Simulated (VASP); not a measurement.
# SbSCl in VASP: single point with PBE

Aim: the single point of SbSCl with PBE.

Everything below comes from runs of VASP 6.6.1. Logs are shortened: lines on timing, memory, paths and dates and some standing lists are left out, and cuts for length are marked.

## 1. The cell of the first run

The cell holds a slab with vacuum, 3 atoms: a = 3.917 Å, b = 3.917 Å, c = 29.606 Å, α = 90.00°, β = 90.00°, γ = 120.00°.

## 2. Single point, PBE

INCAR

```
ALGO = Normal ; DIPOL = 0.5 0.5 0.304
EDIFF = 1E-6 ; ENCUT = 400
GGA = PE ; GGA_COMPAT = False
IDIPOL = 3 ; ISIF = 2
ISMEAR = 0 ; LASPH = True
LCHARG = False ; LDIPOL = True
LREAL = False ; LWAVE = False
NBANDS = 16 ; NELM = 120
NELMDL = -8 ; PREC = Accurate
SIGMA = 0.01
```

KPOINTS

```
k-points
0
Gamma
  6 6 1
```

POSCAR

```
SbSCl
1.0
    3.9165272538      0.0000000000      0.0000000000
   -1.9582636269      3.3918120964      0.0000000000
    0.0000000000      0.0000000000     29.6064294736
Sb S Cl
1 1 1
Direct
    0.0000000000      0.0000000000      0.3078146204
    0.3333333333      0.6666666667      0.3553038433
    0.6666666667      0.3333333333      0.2488456089
```

Potentials or basis: VASP PAW PBE potentials, release 64 (Sb, S, Cl).

The run is started by

```sh
cat potpaw_PBE.64/Sb/POTCAR potpaw_PBE.64/S/POTCAR potpaw_PBE.64/Cl/POTCAR > POTCAR
mpirun -np 1 vasp_std > vasp.out
```

OUTCAR:

```text
EDIFF = 1E-6
   ENCUT = 400
   GGA = PE
   ISIF = 2
   ISMEAR = 0
   LASPH = True
   LREAL = False
   NELM = 120
   NELMDL = -8
   PREC = Accurate

 ion  position               nearest neighbor table
   1  0.000  0.000  0.308-   2 2.66   2 2.66   2 2.66   3 2.86   3 2.86   3 2.86
   2  0.333  0.667  0.355-   1 2.66   1 2.66   1 2.66
   3  0.667  0.333  0.249-   1 2.86   1 2.86   1 2.86

  LATTYP: Found a hexagonal cell.
 ALAT       =     3.9165272538
 C/A-ratio  =     7.5593574499

  Lattice vectors:

 A1 = (   3.9165272538,   0.0000000000,   0.0000000000)
 A2 = (  -1.9582636269,   3.3918120964,   0.0000000000)
 A3 = (   0.0000000000,   0.0000000000,  29.6064294736)

Analysis of symmetry for initial positions (statically):
=====================================================================
 Subroutine PRICEL returns:
 Original cell was already a primitive cell.

 Routine SETGRP: Setting up the symmetry group for a
 hexagonal supercell.

 Subroutine GETGRP returns: Found  6 space group operations
 (whereof  6 operations were pure point group operations)
 out of a pool of 24 trial point group operations.

The static configuration has the point symmetry C_3v.

Analysis of symmetry for dynamics (positions and initial velocities):
=====================================================================
 Subroutine PRICEL returns:
 Original cell was already a primitive cell.

 Routine SETGRP: Setting up the symmetry group for a
 hexagonal supercell.

 Subroutine GETGRP returns: Found  6 space group operations
 (whereof  6 operations were pure point group operations)
 out of a pool of 24 trial point group operations.

The dynamic configuration has the point symmetry C_3v.

 Subroutine INISYM returns: Found  6 space group operations
 (whereof  6 operations are pure point group operations),
 and found     1 'primitive' translations

----------------------------------------------------------------------------------------

                                     Primitive cell

  volume of cell :     393.2955

  direct lattice vectors                    reciprocal lattice vectors
     3.916527254  0.000000000  0.000000000     0.255328237  0.147413827  0.000000000
    -1.958263627  3.391812096  0.000000000     0.000000000  0.294827653  0.000000000
     0.000000000  0.000000000 29.606429474     0.000000000  0.000000000  0.033776447

  length of vectors
     3.916527254  3.916527254 29.606429474     0.294827653  0.294827653  0.033776447
[... 71 lines left out ...]
   ISIF   =      2    stress and relaxation
   ISYM   =      2    0-nonsym 1-usesym 2-fastsym
   POTIM  = 0.5000    time-step for ionic-motion
   TEBEG  =    0.0;   TEEND  =   0.0 temperature during run
   PSTRESS=    0.0 pullay stress
   NELECT =      18.0000    total number of electrons
   NUPDOWN=      -1.0000    fix difference up-down
   EMIN   =  10.00;   EMAX   =-10.00  energy-range for DOS
   EFERMI =   0.00;   METHOD = LEGACY
   ISMEAR =     0;   SIGMA  =   0.01  broadening in eV -4-tet -1-fermi 0-gaus
   EFERMI_NEDOS =   21; number of points for ismear=-14 and -15
   IALGO  =     38    algorithm
   IMIX   =      4    mixing-type and parameters
     AMIX     =   0.40;   BMIX     =  1.00
     AMIX_MAG =   1.60;   BMIX_MAG =  1.00
  volume/ion in A,a.u.               =     131.10       884.70
  Fermi-wavevector in a.u.,A,eV,Ry     =   0.585589  1.106602  4.665630  0.342914
  Thomas-Fermi vector in A             =   1.631737
   LORBIT       =      0    0 simple, 1 ext, 2 COOP (PROOUT), +10 PAW based schemes
   GGA     = PE    functional components
   LHFCALC =     F    Hartree Fock is set to
   AEXX    =    0.0000 exact exchange contribution
   IVDW    =     0    specifies the selected vdW correction
   LEPSILON=     F    determine dielectric tensor
   LRPA    =     F    only Hartree local field effects (RPA)
 non-spin polarized calculation
 Gauss-broadening in eV      SIGMA  =   0.01
  energy-cutoff  :      400.00
  volume of cell :      393.30
 maximum number of plane-waves:      7203
 NGX is ok and might be reduce to    28
   NGX = 13   NGY = 13   NGZ = 97

 number of electron      18.0000000 magnetization

 dipolmoment           0.000000      0.000000     -0.034616 electrons x Angstroem

 Free energy of the ion-electron system (eV)
  ---------------------------------------------------
  ext. energy  EPLUGINS =         0.00000000
  ---------------------------------------------------
  free energy    TOTEN  =       -11.57248729 eV

  energy without entropy =      -11.57248729  energy(sigma->0) =      -11.57248729

 E-fermi :  -4.3827     XC(G=0):  -2.1175

 val. band max:       -4.4592950824   @ k =   0.1667   0.0000   0.0000
 cond. band min:      -3.0092922486   @ k =   0.0000   0.0000   0.0000
 fundamental gap:      1.4500028338
 Fermi energy:        -4.3826935198

 k-point     1 :       0.0000    0.0000    0.0000
  band No.  band energies     occupation
      1     -19.1897      2.00000
      2     -17.4054      2.00000
      3     -11.6492      2.00000
      4      -6.6038      2.00000
      5      -6.5198      2.00000
      6      -6.5198      2.00000
[... 110 lines left out ...]
      3     -13.3231      2.00000
      4      -8.9650      2.00000
      5      -8.2830      2.00000
      6      -8.2108      2.00000
[... 8 lines left out ...]
     15       3.7736      0.00000
     16       4.6190      0.00000

------------------------ aborting loop because EDIFF is reached ----------------------------------------

 vacuum level on the upper side and lower side of the slab       (xc-potential included)        -0.379         0.073

  FORCE on cell =-STRESS in cart. coord.  units (eV):
  Direction    XX          YY          ZZ          XY          YZ          ZX
  --------------------------------------------------------------------------------------
  -------------------------------------------------------------------------------------
  Total        0.4779673      0.4779673      0.3102129     -0.0000000      0.0000000      0.0000000
  in kB        1.9471070      1.9471070      1.2637219     -0.0000000      0.0000000      0.0000000
  external PRESSURE =       1.7193120 kB  Pullay stress =       0.0000000 kB

 VOLUME and BASIS-vectors are now :
 -----------------------------------------------------------------------------
  energy-cutoff  :      400.00
  volume of cell :      393.30
      direct lattice vectors                 reciprocal lattice vectors
     3.916527254  0.000000000  0.000000000     0.255328237  0.147413827  0.000000000
    -1.958263627  3.391812096  0.000000000     0.000000000  0.294827653  0.000000000
     0.000000000  0.000000000 29.606429474     0.000000000  0.000000000  0.033776447

 POSITION                                       TOTAL-FORCE (eV/Angst)
 -----------------------------------------------------------------------------------
      0.00000      0.00000      9.11329         0.000000     -0.000000     -0.110149
     -0.00000      2.26121     10.51928         0.000000      0.000000      0.165302
      1.95826      1.13060      7.36743        -0.000000     -0.000000     -0.055153
 -----------------------------------------------------------------------------------
    total drift:                                0.000000     -0.000000     -0.000339

  FREE ENERGIE OF THE ION-ELECTRON SYSTEM (eV)
  ---------------------------------------------------
  free  energy   TOTEN  =       -11.5724872938 eV

  energy  without entropy=      -11.5724872938  energy(sigma->0) =      -11.57248729

 vacuum level on the upper side and lower side of the slab         1.607         2.071
```

Run time: 87 s. Hardware: 1 thread of Intel Xeon (Emerald Rapids), shared host; peak memory 0.4 GiB.

What came out:

* Free energy: -11.5725 eV
* Largest force: 0.165 eV/Å
* Band gap on the k mesh: 1.45 eV (least direct gap 1.86 eV)

Forces on the atoms (eV/Å):
```
Sb   0.000  0.000 -0.110
S    0.000  0.000  0.165
Cl   0.000  0.000 -0.055
```

Levels at points of the mesh, in eV from the valence-band top:
```
           k point  band 6  band 7  band 8  band 9  band 10  band 11  band 12  band 13
(0.00, 0.00, 0.00)   -2.06   -1.52   -1.52   -0.41     1.45     2.80     2.80     5.79
(0.50, 0.00, 0.00)   -3.13   -1.76   -1.76   -0.77     2.41     3.89     4.17     5.87
```

Caveat: spin-orbit coupling is left out, which moves the levels of the heavy elements.
